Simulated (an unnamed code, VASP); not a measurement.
Al3Cu in VASP and in the unnamed code

INCAR

```
SYSTEM = Al3Cu
PREC = Accurate
ENCUT = 600
EDIFF = 1E-6
ISMEAR = -1
SIGMA = 0.05
LREAL = .FALSE.
LASPH = .TRUE.
NELM = 120
ALGO = Normal
ISIF = 2
LWAVE = .FALSE.
LCHARG = .FALSE.
GGA = PS
NBANDS = 18
GGA_COMPAT = .FALSE.
```

KPOINTS

```
regular mesh
0
G
  7 7 7
  0 0 0
```

File POSCAR:

```
Al3Cu
1.0
    3.9241510000      0.0000000000      0.0000000000
    0.0000000000      3.9241510000      0.0000000000
    0.0000000000      0.0000000000      3.9241510000
Cu Al
1 3
Direct
    0.0000000000      0.0000000000      0.0000000000
    0.5000000000      0.5000000000      0.0000000000
    0.5000000000      0.0000000000      0.5000000000
    0.0000000000      0.5000000000      0.5000000000
```

File input.yaml:

```yaml
crystal:
  lattice:
    - [3.924151, 0.0, 0.0]
    - [0.0, 3.924151, 0.0]
    - [0.0, 0.0, 3.924151]
  atoms:
    - { symbol: Cu, position: [0.0, 0.0, 0.0] }
    - { symbol: Al, position: [0.5, 0.5, 0.0] }
    - { symbol: Al, position: [0.5, 0.0, 0.5] }
    - { symbol: Al, position: [0.0, 0.5, 0.5] }
kpoints:
  mp_grid: { grid: [7, 7, 7] }
scf:
  occupations: { method: fermi_dirac, width: 0.05 }
hamiltonian:
  xc: pbesol
  pseudopotentials: { kind: all_electron, lapw: { basis_error: 0.001 } }
output:
  forces: true
  stress: true
  eigenvalues: true
  populations: true
```

Alike in both runs: task single point; functional PBEsol; k mesh 7 × 7 × 7; occupations fermi-dirac, width 0.05 eV; no spin polarisation.

```csv
,VASP,unnamed code
version,VASP 6.6.1,unnamed code
potentials or method,"VASP PAW PBE potentials, release 64 (Cu, Al), cutoff 600 eV","all-electron LAPW, scalar-relativistic"
```

The unnamed code gave:

```
gap on the k mesh at the Fermi level (eV) : none
pressure (GPa)                            : -2.5
```

Question: What did VASP give for the same quantities?

Answer: gap on the k mesh at the Fermi level (eV): none; pressure (GPa): -2.4.

VASP's potentials were made for PBE, not for PBEsol. A gap of «none» marks a metal or a gap that the smearing closes. The unnamed code ran all-electron here, and VASP with PAW potentials.

Run times:

- unnamed code: 4.9 s of wall time on 2 threads of an Arm Neoverse V2, started by `dft run input.yaml --threads 2 --pin off --max-ram 8192MiB --backend cpu --events-out ev --progress --plain --runs-dir out`.

Each run was timed once on a host shared with other jobs, which can slow it. A run may also have computed things that aren't shown. The unnamed code was a development build.
